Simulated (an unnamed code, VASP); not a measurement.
# Ta2N: VASP beside the unnamed code

File INCAR:

```
SYSTEM = Ta2N
PREC = Accurate
ENCUT = 700
EDIFF = 1E-6
ISMEAR = 0
SIGMA = 0.15
LREAL = .False.
LASPH = .True.
NELM = 120
ALGO = Normal
ISIF = 2
LWAVE = .False.
LCHARG = .False.
NBANDS = 22
GGA_COMPAT = .False.
```

File KPOINTS:

```
Automatic mesh
0
Gamma
  18 18 10
  0 0 0
```

Contents of POSCAR:

```
Ta2N
1.0
    3.0073721263      0.0000000000      0.0000000000
   -1.5036860632      2.6044606600      0.0000000000
    0.0000000000      0.0000000000      5.0944883819
Ta N
2 1
Direct
    0.6666666667      0.3333333333      0.7466885012
    0.3333333333      0.6666666667      0.2533114988
    0.0000000000      0.0000000000      0.0000000000
```

Input for the unnamed code:

```yaml
crystal:
  lattice:
    - [3.0073721263, 0.0, 0.0]
    - [-1.5036860632, 2.60446066, 0.0]
    - [0.0, 0.0, 5.0944883819]
  atoms:
    - { symbol: Ta, position: [0.6666666667, 0.3333333333, 0.7466885012] }
    - { symbol: Ta, position: [0.3333333333, 0.6666666667, 0.2533114988] }
    - { symbol: "N", position: [0.0, 0.0, 0.0] }
basis:
  ecutwfc: 520.0
kpoints:
  mp_grid: { grid: [18, 18, 10] }
hamiltonian:
  xc: lda
  pseudopotentials: { kind: paw, paw: { folder: soft_1 } }
scf:
  occupations: { method: gaussian, width: 0.15 }
output:
  forces: true
  stress: true
  eigenvalues: true
```

Alike in both runs: task single point; functional LDA; k mesh 18 × 18 × 10; occupations gaussian, width 0.15 eV; no spin polarisation.

```csv
,VASP,unnamed code
version,VASP 6.6.1,unnamed code
potentials or method,"VASP PAW LDA potentials, release 64 (Ta_sv_GW, N)","scalar-relativistic, plane waves, PAW"
plane-wave cutoff (eV),700,520
valence electrons in the cell,31,31
```

```csv
,VASP,unnamed code,unnamed code less VASP
gap on the k mesh at the Fermi level (eV),none,none,-
pressure (GPa),-6.5,-7.3,-0.82
"traceless stress, the component that is largest in VASP (GPa)",-10.57,-10.44,+0.131
rms of the force components (eV/Å),0.197,0.178,-0.0187
```

The unnamed code warns that its potentials were made for another functional, while VASP's fit it. LDA's correlation is that of Perdew and Zunger in VASP and of Perdew and Wang (1992) in the unnamed code. Atom by atom the forces differ by 0.019 eV/Å (rms over components). A gap of «none» marks a metal or a gap that the smearing closes.

Neither program's run includes spin-orbit coupling.

Time and hardware:

- unnamed code: 18 s of wall time on 2 threads of an Arm Neoverse N1, started by `dft run input.yaml --threads 2 --pin off --max-ram 4096MiB --backend cpu --events-out ev --progress --plain --runs-dir out`.

Each time is that of a single run on a shared host, so it is rough. A time includes anything else that the run computed. The unnamed code was a development build. These times show the scale of the cost.
